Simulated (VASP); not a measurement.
# K2NaLaN2 (R-3m) in VASP: single point with PBE

Aim: the single point of K2NaLaN2 with PBE.

All numbers are computed with VASP 6.6.1; they aren't measurements. Logs are shortened: lines on timing, memory, paths and dates and some standing lists are left out, and cuts for length are marked.

**1. The cell of the first run**

It takes space group R-3m (No. 166, trigonal). The conventional cell has a = 4.385 Å, b = 4.385 Å, c = 39.769 Å, α = 90.00°, β = 90.00°, γ = 120.00°. Within 3.7 Å of K (site symmetry 3m) lie 3 N at 2.83 Å. Na (site symmetry -3m) has 6 K at 4.25 Å and 6 Na at 4.39 Å and 6 N at 5.32 Å within 5.6 Å. Within 2.6 Å of La (site symmetry -3m) lie 2 N at 1.95 Å. N (site symmetry 3m) has 1 La at 1.95 Å within 2.6 Å.

The cell was generated, and may not be a known phase.

**2. Single point, PBE**

INCAR reads:

```
PREC     = Accurate       # precision mode
ENCUT    = 600            # plane-wave cutoff, eV
EDIFF    = 1E-6           # SCF threshold, eV
ISMEAR   = 0              # smearing method
SIGMA    = 0.15           # smearing width, eV
LREAL    = F              # projectors in reciprocal space
LASPH    = T              # aspherical terms in the spheres
NELM     = 200            # most SCF steps
ALGO     = Normal         # electronic algorithm
ISIF     = 2              # what is computed and relaxed
LWAVE    = F              # write WAVECAR
LCHARG   = F              # write CHGCAR
GGA      = PE             # functional
NBANDS   = 32             # bands
GGA_COMPAT= F            
LMAXMIX  = 6              # l up to which the mixer works
```

KPOINTS reads:

```
Automatic mesh
0
Gamma
  3 3 3
```

POSCAR reads:

```
K2NaLaN2
1.0
    2.1925234515      1.2658540049     13.2563005888
   -2.1925234515      1.2658540049     13.2563005888
    0.0000000000     -2.5317080098     13.2563005888
K Na La N
2 1 1 2
Direct
    0.2473933796      0.2473933796      0.2473933796
    0.7526066204      0.7526066204      0.7526066204
    0.0000000000      0.0000000000      0.0000000000
    0.5000000000      0.5000000000      0.5000000000
    0.4510675492      0.4510675492      0.4510675492
    0.5489324508      0.5489324508      0.5489324508
```

Potentials or basis: VASP PAW PBE potentials, release 64 (K_sv, Na_pv, La, N).

Launch:

```sh
> cat potpaw_PBE.64/K_sv/POTCAR potpaw_PBE.64/Na_pv/POTCAR potpaw_PBE.64/La/POTCAR potpaw_PBE.64/N/POTCAR > POTCAR
> mpirun -np 1 vasp_std > vasp.out
```

OUTCAR:

```text
PREC = Accurate
   ENCUT = 600
   EDIFF = 1E-6
   ISMEAR = 0
   LREAL = F
   LASPH = T
   NELM = 200
   ISIF = 2
   GGA = PE

 ion  position               nearest neighbor table
   1  0.247  0.247  0.247-
   2  0.753  0.753  0.753-
   3  0.000  0.000  0.000-
   4  0.500  0.500  0.500-   5 1.95   6 1.95
   5  0.451  0.451  0.451-   4 1.95
   6  0.549  0.549  0.549-   4 1.95

  LATTYP: Found a trigonal (rhomboedric) cell.
 ALAT       =    13.4958901428
 COS(alpha) =     0.9472144050

  Lattice vectors:

 A1 = (   2.1925234515,   1.2658540049,  13.2563005888)
 A2 = (  -2.1925234515,   1.2658540049,  13.2563005888)
 A3 = (   0.0000000000,  -2.5317080098,  13.2563005888)

Analysis of symmetry for initial positions (statically):
=====================================================================
 Subroutine PRICEL returns:
 Original cell was already a primitive cell.

 Routine SETGRP: Setting up the symmetry group for a
 trigonal (rhombohedral) supercell.

 Subroutine GETGRP returns: Found 12 space group operations
 (whereof 12 operations were pure point group operations)
 out of a pool of 12 trial point group operations.

The static configuration has the point symmetry D_3d.

Analysis of symmetry for dynamics (positions and initial velocities):
=====================================================================
 Subroutine PRICEL returns:
 Original cell was already a primitive cell.

 Routine SETGRP: Setting up the symmetry group for a
 trigonal (rhombohedral) supercell.

 Subroutine GETGRP returns: Found 12 space group operations
 (whereof 12 operations were pure point group operations)
 out of a pool of 12 trial point group operations.

The dynamic configuration has the point symmetry D_3d.

 Subroutine INISYM returns: Found 12 space group operations
 (whereof 12 operations are pure point group operations),
 and found     1 'primitive' translations

----------------------------------------------------------------------------------------

                                     Primitive cell

  volume of cell :     220.7504

  direct lattice vectors                    reciprocal lattice vectors
     2.192523452  1.265854005 13.256300589     0.228047732  0.131663419  0.025145276
    -2.192523452  1.265854005 13.256300589    -0.228047732  0.131663419  0.025145276
     0.000000000 -2.531708010 13.256300589     0.000000000 -0.263326839  0.025145276

  length of vectors
    13.495890143 13.495890143 13.495890143     0.264524685  0.264524685  0.264524685

  position of ions in fractional coordinates (direct lattice)
     0.247393380  0.247393380  0.247393380
     0.752606620  0.752606620  0.752606620
     0.000000000  0.000000000  0.000000000
     0.500000000  0.500000000  0.500000000
     0.451067549  0.451067549  0.451067549
     0.548932451  0.548932451  0.548932451

  ion indices of the primitive-cell ions
   primitive index   ion index
                 1           1
                 2           2
                 3           3
                 4           4
                 5           5
                 6           6

----------------------------------------------------------------------------------------

 KPOINTS: Automatic mesh

Automatic generation of k-mesh.
 Grid dimensions read from file:
 generate k-points for:    3    3    3

 Generating k-lattice:

  Cartesian coordinates                     Fractional coordinates (reciprocal lattice)
     0.076015911  0.043887806  0.008381759     0.333333333 -0.000000000 -0.000000000
    -0.076015911  0.043887806  0.008381759    -0.000000000  0.333333333 -0.000000000
     0.000000000 -0.087775613  0.008381759    -0.000000000 -0.000000000  0.333333333

  Length of vectors
     0.088174895  0.088174895  0.088174895

  Shift w.r.t. Gamma in fractional coordinates (k-lattice)
     0.000000000  0.000000000  0.000000000

 Subroutine IBZKPT returns following result:
 ===========================================

 Found      6 irreducible k-points:

 Following reciprocal coordinates:
            Coordinates               Weight
  0.000000  0.000000  0.000000      1.000000
  0.333333  0.000000  0.000000      6.000000
  0.333333  0.333333 -0.000000      6.000000
 -0.333333  0.333333  0.000000      6.000000
  0.333333  0.333333  0.333333      2.000000
 -0.333333  0.333333  0.333333      6.000000
   k-points           NKPTS =      6   k-points in BZ     NKDIM =      6   number of bands    NBANDS=     32
   number of dos      NEDOS =    301   number of ions     NIONS =      6
   total plane-waves  NPLWV = ******
   dimension x,y,z NGX =   108 NGY =  108 NGZ =  108
   dimension x,y,z NGXF=   216 NGYF=  216 NGZF=  216
   ions per type =               2   1   1   2
   NGX,Y,Z   is equivalent  to a cutoff of  13.30, 13.30, 13.30 a.u.
   NGXF,Y,Z  is equivalent  to a cutoff of  26.61, 26.61, 26.61 a.u.
 SYSTEM =  unknown system
   PREC   = accura    normal or accurate (medium, high low for compatibility)
   ISTART =      0    job   : 0-new  1-cont  2-samecut
   ICHARG =      2    charge: 1-file 2-atom 10-const
   ISPIN  =      1    spin polarized calculation?
   LNONCOLLINEAR =      F non collinear calculations
   LSORBIT =      F    spin-orbit coupling
   LASPH  =      T    aspherical Exc in radial PAW
   ENCUT  =  600.0 eV  44.10 Ry    6.64 a.u.  26.95 26.95 26.95*2*pi/ulx,y,z
   NELM   =    200;   NELMIN=  2; NELMDL= -5     # of ELM steps
   EDIFF  = 0.1E-05   stopping-criterion for ELM
   LREAL  =      F    real-space projection
   EDIFFG = 0.1E-04   stopping-criterion for IOM
   NSW    =      0    number of steps for IOM
   IBRION =     -1    ionic relax: 0-MD 1-quasi-New 2-CG
   NFREE  =      0    steps in history (QN), initial steepest desc. (CG)
   ISIF   =      2    stress and relaxation
   ISYM   =      2    0-nonsym 1-usesym 2-fastsym
   POTIM  = 0.5000    time-step for ionic-motion
   TEBEG  =    0.0;   TEEND  =   0.0 temperature during run
   PSTRESS=    0.0 pullay stress
   NELECT =      46.0000    total number of electrons
   NUPDOWN=      -1.0000    fix difference up-down
   EMIN   =  10.00;   EMAX   =-10.00  energy-range for DOS
   EFERMI =   0.00;   METHOD = LEGACY
   ISMEAR =     0;   SIGMA  =   0.15  broadening in eV -4-tet -1-fermi 0-gaus
   EFERMI_NEDOS =   21; number of points for ismear=-14 and -15
   IALGO  =     38    algorithm
   IMIX   =      4    mixing-type and parameters
     AMIX     =   0.40;   BMIX     =  1.00
     AMIX_MAG =   1.60;   BMIX_MAG =  1.00
  volume/ion in A,a.u.               =      36.79       248.28
  Fermi-wavevector in a.u.,A,eV,Ry     =   0.970570  1.834112 12.816777  0.942007
  Thomas-Fermi vector in A             =   2.100716
   LORBIT       =      0    0 simple, 1 ext, 2 COOP (PROOUT), +10 PAW based schemes
   GGA     = PE    functional components
   LHFCALC =     F    Hartree Fock is set to
   AEXX    =    0.0000 exact exchange contribution
   IVDW    =     0    specifies the selected vdW correction
   LEPSILON=     F    determine dielectric tensor
   LRPA    =     F    only Hartree local field effects (RPA)
 non-spin polarized calculation
 Gauss-broadening in eV      SIGMA  =   0.15
  energy-cutoff  :      600.00
  volume of cell :      220.75
 maximum number of plane-waves:      7385
   NGX = 53   NGY = 53   NGZ = 53

 number of electron      46.0000003 magnetization

 Free energy of the ion-electron system (eV)
  ---------------------------------------------------
  ext. energy  EPLUGINS =         0.00000000
  ---------------------------------------------------
  free energy    TOTEN  =       -23.49857042 eV

  energy without entropy =      -23.45869540  energy(sigma->0) =      -23.47863291

 E-fermi :   0.9313     XC(G=0):  -6.7794

 val. band max:        0.7552018658   @ k =   0.3333   0.0000   0.0000
 cond. band min:       1.0158694949   @ k =   0.3333   0.3333   0.3333
 fundamental gap:      0.2606676291
 Fermi energy:         0.9312987297

 k-point     1 :       0.0000    0.0000    0.0000
  band No.  band energies     occupation
      1     -30.9292      2.00000
      2     -29.3951      2.00000
      3     -29.3946      2.00000
      4     -23.7936      2.00000
      5     -23.7428      2.00000
      6     -23.7428      2.00000
[... 24 lines left out ...]
     31       4.3252      0.00000
     32       4.5312      0.00000

 k-point     2 :       0.3333    0.0000    0.0000
  band No.  band energies     occupation
      1     -30.9140      2.00000
      2     -29.3892      2.00000
      3     -29.3890      2.00000
      4     -23.7932      2.00000
      5     -23.7460      2.00000
      6     -23.7436      2.00000
[... 24 lines left out ...]
     31       4.4799      0.00000
     32       4.6624      0.00000

 k-point     3 :       0.3333    0.3333   -0.0000
  band No.  band energies     occupation
      1     -30.9140      2.00000
      2     -29.3892      2.00000
      3     -29.3890      2.00000
      4     -23.7932      2.00000
      5     -23.7460      2.00000
      6     -23.7436      2.00000
[... 24 lines left out ...]
     31       4.4796      0.00000
     32       4.6624      0.00000

 k-point     4 :      -0.3333    0.3333    0.0000
  band No.  band energies     occupation
      1     -30.9064      2.00000
      2     -29.3862      2.00000
      3     -29.3862      2.00000
      4     -23.7930      2.00000
      5     -23.7458      2.00000
      6     -23.7458      2.00000
[... 24 lines left out ...]
     31       4.5269      0.00000
     32       4.5397      0.00000

 k-point     5 :       0.3333    0.3333    0.3333
  band No.  band energies     occupation
      1     -30.9292      2.00000
      2     -29.3951      2.00000
      3     -29.3946      2.00000
      4     -23.7936      2.00000
      5     -23.7428      2.00000
      6     -23.7428      2.00000
[... 24 lines left out ...]
     31       4.3464      0.00000
     32       4.5312      0.00000

 k-point     6 :      -0.3333    0.3333    0.3333
  band No.  band energies     occupation
      1     -30.9140      2.00000
      2     -29.3892      2.00000
      3     -29.3890      2.00000
      4     -23.7932      2.00000
      5     -23.7460      2.00000
      6     -23.7436      2.00000
[... 24 lines left out ...]
     31       4.4796      0.00000
     32       4.6623      0.00000

------------------------ aborting loop because EDIFF is reached ----------------------------------------

  FORCE on cell =-STRESS in cart. coord.  units (eV):
  Direction    XX          YY          ZZ          XY          YZ          ZX
  --------------------------------------------------------------------------------------
  -------------------------------------------------------------------------------------
  Total       -0.0562898     -0.0562898      0.2497793      0.0000000      0.0000000      0.0000000
  in kB       -0.4085442     -0.4085442      1.8128656      0.0000000      0.0000000      0.0000000
  external PRESSURE =       0.3319257 kB  Pullay stress =       0.0000000 kB

 VOLUME and BASIS-vectors are now :
 -----------------------------------------------------------------------------
  energy-cutoff  :      600.00
  volume of cell :      220.75
      direct lattice vectors                 reciprocal lattice vectors
     2.192523452  1.265854005 13.256300589     0.228047732  0.131663419  0.025145276
    -2.192523452  1.265854005 13.256300589    -0.228047732  0.131663419  0.025145276
     0.000000000 -2.531708010 13.256300589     0.000000000 -0.263326839  0.025145276

 POSITION                                       TOTAL-FORCE (eV/Angst)
 -----------------------------------------------------------------------------------
      0.00000      0.00000      9.83856         0.000000      0.000000     -0.042906
      0.00000      0.00000     29.93034         0.000000     -0.000000      0.042906
      0.00000      0.00000      0.00000         0.000000     -0.000000     -0.000000
      0.00000      0.00000     19.88445         0.000000     -0.000000     -0.000000
      0.00000      0.00000     17.93846         0.000000     -0.000000     -0.092412
      0.00000      0.00000     21.83044         0.000000      0.000000      0.092412
 -----------------------------------------------------------------------------------
    total drift:                               -0.000000      0.000000     -0.000000

  FREE ENERGIE OF THE ION-ELECTRON SYSTEM (eV)
  ---------------------------------------------------
  free  energy   TOTEN  =       -23.4985704218 eV

  energy  without entropy=      -23.4586953973  energy(sigma->0) =      -23.47863291
```

Wall time 13 min (1 thread of Intel Xeon (Emerald Rapids), shared host); peak memory 1.9 GiB.

Results:

- Free energy: -23.4986 eV
- Pressure: 0.0 GPa
- Largest force: 0.092 eV/Å
- Band gap on the k mesh: zero (bands 23 and 24 overlap by 1.36 eV)

Forces in eV/Å, atoms in the order of the input:
```
K    0.000  0.000 -0.043
K    0.000  0.000  0.043
Na   0.000  0.000  0.000
La   0.000  0.000  0.000
N    0.000  0.000 -0.092
N    0.000  0.000  0.092
```

Stress tensor (GPa, compression positive):
```
-0.04  0.00  0.00
 0.00 -0.04  0.00
 0.00  0.00  0.18
```

Levels at points of the mesh, in eV from the Fermi level:
| k point | band 20 | band 21 | band 22 | band 23 | band 24 | band 25 | band 26 | band 27 |
| --- | --- | --- | --- | --- | --- | --- | --- | --- |
| (0.00, 0.00, 0.00) | -2.05 | -1.28 | -1.06 | -1.06 | -0.82 | -0.20 | 1.19 | 1.97 |

Caveat: the k points lie up to 0.55 Å⁻¹ apart, too coarse for converged energies and pressures of a metal; spin-orbit coupling is left out, which moves the levels of the heavy elements.

The gap in the log of VASP goes by the Fermi energy; the results here count the filled bands.